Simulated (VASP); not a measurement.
# RbTl2N (P4/mmm) in VASP: notebook, part 3 of 3

VASP 6.6.1. Earlier steps stand in the parts before.

**5. Single point, PBE**

This run uses another cell than the first one, of 37.95 Å³/atom.

The input, INCAR:

```
PREC = Accurate
ENCUT = 600
EDIFF = 1E-6
ISMEAR = 0
SIGMA = 0.15
LREAL = F
LASPH = T
NELM = 120
ALGO = Normal
ISIF = 2
LWAVE = F
LCHARG = F
GGA = PE
NBANDS = 28
GGA_COMPAT = F
```

The input, KPOINTS:

```
regular mesh
0
Gamma
  3 3 3
```

The input, POSCAR:

```
RbTl2N
1.0
    5.0093228593      0.0000000000      0.0000000000
    0.0000000000      5.0093228593      0.0000000000
    0.0000000000      0.0000000000      6.0499405159
Rb Tl N
1 2 1
Direct
    0.0000000000      0.0000000000      0.0000000000
    0.5000000000      0.0000000000      0.5000000000
    0.0000000000      0.5000000000      0.5000000000
    0.0000000000      0.0000000000      0.5000000000
```

Potentials or basis: VASP PAW PBE potentials, release 64 (Rb_sv, Tl_d, N).

Command:

```
cat potpaw_PBE.64/Rb_sv/POTCAR potpaw_PBE.64/Tl_d/POTCAR potpaw_PBE.64/N/POTCAR > POTCAR
mpirun -np 1 vasp_std > vasp.out
```

OUTCAR:

```text
PREC = Accurate
   ENCUT = 600
   EDIFF = 1E-6
   ISMEAR = 0
   LREAL = F
   LASPH = T
   NELM = 120
   ISIF = 2
   GGA = PE

 ion  position               nearest neighbor table
   1  0.000  0.000  0.000-   4 3.02   4 3.02   2 3.93   2 3.93   3 3.93   3 3.93   3 3.93   3 3.93
                             2 3.93   2 3.93
   2  0.500  0.000  0.500-   4 2.50   4 2.50   3 3.54   3 3.54   3 3.54   3 3.54   1 3.93   1 3.93
                             1 3.93   1 3.93
   3  0.000  0.500  0.500-   4 2.50   4 2.50   2 3.54   2 3.54   2 3.54   2 3.54   1 3.93   1 3.93
                             1 3.93   1 3.93
   4  0.000  0.000  0.500-   2 2.50   3 2.50   3 2.50   2 2.50   1 3.02   1 3.02

  LATTYP: Found a simple tetragonal cell.
 ALAT       =     5.0093228593
 C/A-ratio  =     1.2077361923

  Lattice vectors:

 A1 = (   5.0093228593,   0.0000000000,   0.0000000000)
 A2 = (   0.0000000000,   5.0093228593,   0.0000000000)
 A3 = (   0.0000000000,   0.0000000000,   6.0499405159)

Analysis of symmetry for initial positions (statically):
=====================================================================
 Subroutine PRICEL returns:
 Original cell was already a primitive cell.

 Routine SETGRP: Setting up the symmetry group for a
 simple tetragonal supercell.

 Subroutine GETGRP returns: Found 16 space group operations
 (whereof 16 operations were pure point group operations)
 out of a pool of 16 trial point group operations.

The static configuration has the point symmetry D_4h.

Analysis of symmetry for dynamics (positions and initial velocities):
=====================================================================
 Subroutine PRICEL returns:
 Original cell was already a primitive cell.

 Routine SETGRP: Setting up the symmetry group for a
 simple tetragonal supercell.

 Subroutine GETGRP returns: Found 16 space group operations
 (whereof 16 operations were pure point group operations)
 out of a pool of 16 trial point group operations.

The dynamic configuration has the point symmetry D_4h.

 Subroutine INISYM returns: Found 16 space group operations
 (whereof 16 operations are pure point group operations),
 and found     1 'primitive' translations

----------------------------------------------------------------------------------------

                                     Primitive cell

  volume of cell :     151.8131

  direct lattice vectors                    reciprocal lattice vectors
     5.009322859  0.000000000  0.000000000     0.199627780  0.000000000  0.000000000
     0.000000000  5.009322859  0.000000000     0.000000000  0.199627780  0.000000000
     0.000000000  0.000000000  6.049940516     0.000000000  0.000000000  0.165290881

  length of vectors
     5.009322859  5.009322859  6.049940516     0.199627780  0.199627780  0.165290881

  position of ions in fractional coordinates (direct lattice)
     0.000000000  0.000000000  0.000000000
     0.500000000  0.000000000  0.500000000
     0.000000000  0.500000000  0.500000000
     0.000000000  0.000000000  0.500000000

  ion indices of the primitive-cell ions
   primitive index   ion index
                 1           1
                 2           2
                 3           3
                 4           4

----------------------------------------------------------------------------------------

 KPOINTS: regular mesh

Automatic generation of k-mesh.
 Grid dimensions read from file:
 generate k-points for:    3    3    3

 Generating k-lattice:

  Cartesian coordinates                     Fractional coordinates (reciprocal lattice)
     0.066542593  0.000000000  0.000000000     0.333333333  0.000000000  0.000000000
     0.000000000  0.066542593  0.000000000     0.000000000  0.333333333  0.000000000
     0.000000000  0.000000000  0.055096960     0.000000000  0.000000000  0.333333333

  Length of vectors
     0.066542593  0.066542593  0.055096960

  Shift w.r.t. Gamma in fractional coordinates (k-lattice)
     0.000000000  0.000000000  0.000000000

 Subroutine IBZKPT returns following result:
 ===========================================

 Found      6 irreducible k-points:

 Following reciprocal coordinates:
            Coordinates               Weight
  0.000000  0.000000  0.000000      1.000000
  0.333333  0.000000  0.000000      4.000000
  0.333333  0.333333  0.000000      4.000000
  0.000000  0.000000  0.333333      2.000000
  0.333333  0.000000  0.333333      8.000000
  0.333333  0.333333  0.333333      8.000000
   k-points           NKPTS =      6   k-points in BZ     NKDIM =      6   number of bands    NBANDS=     28
   number of dos      NEDOS =    301   number of ions     NIONS =      4
   total plane-waves  NPLWV =  76800
   dimension x,y,z NGX =    40 NGY =   40 NGZ =   48
   dimension x,y,z NGXF=    80 NGYF=   80 NGZF=   96
   ions per type =               1   2   1
   NGX,Y,Z   is equivalent  to a cutoff of  13.27, 13.27, 13.19 a.u.
   NGXF,Y,Z  is equivalent  to a cutoff of  26.55, 26.55, 26.38 a.u.
 SYSTEM =  unknown system
   PREC   = accura    normal or accurate (medium, high low for compatibility)
   ISTART =      0    job   : 0-new  1-cont  2-samecut
   ICHARG =      2    charge: 1-file 2-atom 10-const
   ISPIN  =      1    spin polarized calculation?
   LNONCOLLINEAR =      F non collinear calculations
   LSORBIT =      F    spin-orbit coupling
   LASPH  =      T    aspherical Exc in radial PAW
   ENCUT  =  600.0 eV  44.10 Ry    6.64 a.u.  10.00 10.00 12.08*2*pi/ulx,y,z
   NELM   =    120;   NELMIN=  2; NELMDL= -5     # of ELM steps
   EDIFF  = 0.1E-05   stopping-criterion for ELM
   LREAL  =      F    real-space projection
   EDIFFG = 0.1E-04   stopping-criterion for IOM
   NSW    =      0    number of steps for IOM
   IBRION =     -1    ionic relax: 0-MD 1-quasi-New 2-CG
   NFREE  =      0    steps in history (QN), initial steepest desc. (CG)
   ISIF   =      2    stress and relaxation
   ISYM   =      2    0-nonsym 1-usesym 2-fastsym
   POTIM  = 0.5000    time-step for ionic-motion
   TEBEG  =    0.0;   TEEND  =   0.0 temperature during run
   PSTRESS=    0.0 pullay stress
   NELECT =      40.0000    total number of electrons
   NUPDOWN=      -1.0000    fix difference up-down
   EMIN   =  10.00;   EMAX   =-10.00  energy-range for DOS
   EFERMI =   0.00;   METHOD = LEGACY
   ISMEAR =     0;   SIGMA  =   0.15  broadening in eV -4-tet -1-fermi 0-gaus
   EFERMI_NEDOS =   21; number of points for ismear=-14 and -15
   IALGO  =     38    algorithm
   IMIX   =      4    mixing-type and parameters
     AMIX     =   0.40;   BMIX     =  1.00
     AMIX_MAG =   1.60;   BMIX_MAG =  1.00
  volume/ion in A,a.u.               =      37.95       256.12
  Fermi-wavevector in a.u.,A,eV,Ry     =   1.049523  1.983310 14.986785  1.101498
  Thomas-Fermi vector in A             =   2.184489
   LORBIT       =      0    0 simple, 1 ext, 2 COOP (PROOUT), +10 PAW based schemes
   GGA     = PE    functional components
   LHFCALC =     F    Hartree Fock is set to
   AEXX    =    0.0000 exact exchange contribution
   IVDW    =     0    specifies the selected vdW correction
   LEPSILON=     F    determine dielectric tensor
   LRPA    =     F    only Hartree local field effects (RPA)
 non-spin polarized calculation
 Gauss-broadening in eV      SIGMA  =   0.15
  energy-cutoff  :      600.00
  volume of cell :      151.81
 maximum number of plane-waves:      5082
   NGX = 21   NGY = 21   NGZ = 25

 number of electron      40.0000008 magnetization

 Free energy of the ion-electron system (eV)
  ---------------------------------------------------
  ext. energy  EPLUGINS =         0.00000000
  ---------------------------------------------------
  free energy    TOTEN  =       -10.88258034 eV

  energy without entropy =      -10.84824101  energy(sigma->0) =      -10.86541067

 E-fermi :   2.3495     XC(G=0):  -7.5688

 val. band max:        2.2601119020   @ k =   0.3333   0.0000   0.3333
 cond. band min:       2.5393141893   @ k =   0.3333   0.0000   0.3333
 fundamental gap:      0.2792022873
 Fermi energy:         2.3494689292

 k-point     1 :       0.0000    0.0000    0.0000
  band No.  band energies     occupation
      1     -25.6270      2.00000
      2     -11.5599      2.00000
      3      -9.8161      2.00000
      4      -9.8161      2.00000
      5      -9.6325      2.00000
      6      -9.1897      2.00000
[... 175 lines left out ...]
     27       7.3305      0.00000
     28       8.1306      0.00000

------------------------ aborting loop because EDIFF is reached ----------------------------------------

  FORCE on cell =-STRESS in cart. coord.  units (eV):
  Direction    XX          YY          ZZ          XY          YZ          ZX
  --------------------------------------------------------------------------------------
  -------------------------------------------------------------------------------------
  Total       -0.0167564     -0.0167564      0.2331297      0.0000000     -0.0000000     -0.0000000
  in kB       -0.1768412     -0.1768412      2.4603619      0.0000000     -0.0000000     -0.0000000
  external PRESSURE =       0.7022265 kB  Pullay stress =       0.0000000 kB

 VOLUME and BASIS-vectors are now :
 -----------------------------------------------------------------------------
  energy-cutoff  :      600.00
  volume of cell :      151.81
      direct lattice vectors                 reciprocal lattice vectors
     5.009322859  0.000000000  0.000000000     0.199627780  0.000000000  0.000000000
     0.000000000  5.009322859  0.000000000     0.000000000  0.199627780  0.000000000
     0.000000000  0.000000000  6.049940516     0.000000000  0.000000000  0.165290881

 POSITION                                       TOTAL-FORCE (eV/Angst)
 -----------------------------------------------------------------------------------
      0.00000      0.00000      0.00000         0.000000      0.000000      0.000000
      2.50466      0.00000      3.02497         0.000000      0.000000      0.000000
      0.00000      2.50466      3.02497         0.000000      0.000000      0.000000
      0.00000      0.00000      3.02497         0.000000      0.000000      0.000000
 -----------------------------------------------------------------------------------
    total drift:                               -0.000000     -0.000000     -0.000000

  FREE ENERGIE OF THE ION-ELECTRON SYSTEM (eV)
  ---------------------------------------------------
  free  energy   TOTEN  =       -10.8825803353 eV

  energy  without entropy=      -10.8482410094  energy(sigma->0) =      -10.86541067
```

Wall time 66 s (1 thread of Intel Xeon 8481C, shared host); peak memory 0.27 GiB.

What came out:

```
Free energy            : -10.8826 eV
Pressure               : 0.1 GPa
Band gap on the k mesh : zero (bands 20 and 21 overlap by 0.02 eV)
```

Stress tensor (GPa, compression positive):
```
-0.02  0.00  0.00
 0.00 -0.02  0.00
 0.00  0.00  0.25
```

Levels at points of the mesh, in eV from the Fermi level:
```tsv
k point	band 16	band 17	band 18	band 19	band 20	band 21	band 22	band 23	band 24	band 25
(0.00, 0.00, 0.00)	-5.59	-3.85	-3.15	-3.15	-1.92	1.10	1.34	2.84	2.84	3.33
```

Caveat: the k points lie up to 0.42 Å⁻¹ apart; spin-orbit coupling is left out, which moves the levels of the heavy elements.

**6. The runs side by side**

| task | cell | k mesh | gap on the mesh (eV) | pressure (GPa) | relaxed volume (Å³/atom) |
| --- | --- | --- | --- | --- | --- |
| single point | a = 3.460, b = 3.460, c = 8.460 Å, 4 atoms, atomic positions A | 3 × 3 × 2 | 0.05 | 0.2 | - |
| relaxation of cell and atoms | relaxed from a = 5.199, b = 5.199, c = 4.660 Å, 4 atoms, atomic positions B | 3 × 3 × 3 | none | 0.0 | 37.82 |
| relaxation of cell and atoms | relaxed from a = 4.295, b = 4.295, c = 6.189 Å, 4 atoms, atomic positions C | 3 × 3 × 3 | 0.21 | 0.0 | 33.12 |
| single point | a = 5.009, b = 5.009, c = 6.050 Å, 4 atoms, atomic positions B | 3 × 3 × 3 | none | 0.1 | - |

Alike in all rows: level PBE; potentials or basis VASP PAW PBE potentials, release 64 (Rb_sv, Tl_d, N); no spin polarisation; cutoff (eV) 600; smearing gaussian 0.15 eV.

Caveats: all runs use coarse meshes; spin-orbit coupling is left out, which moves the levels of the heavy elements; the volume moved by over 15 % at a fixed basis, so the end points are rough (at least some runs); the smearing spreads over this small gap (at least some runs).

Total energies depend on the potentials used, so only differences within one code and one set of settings carry meaning.

The gap in the log of VASP goes by the Fermi energy; the results here count the filled bands.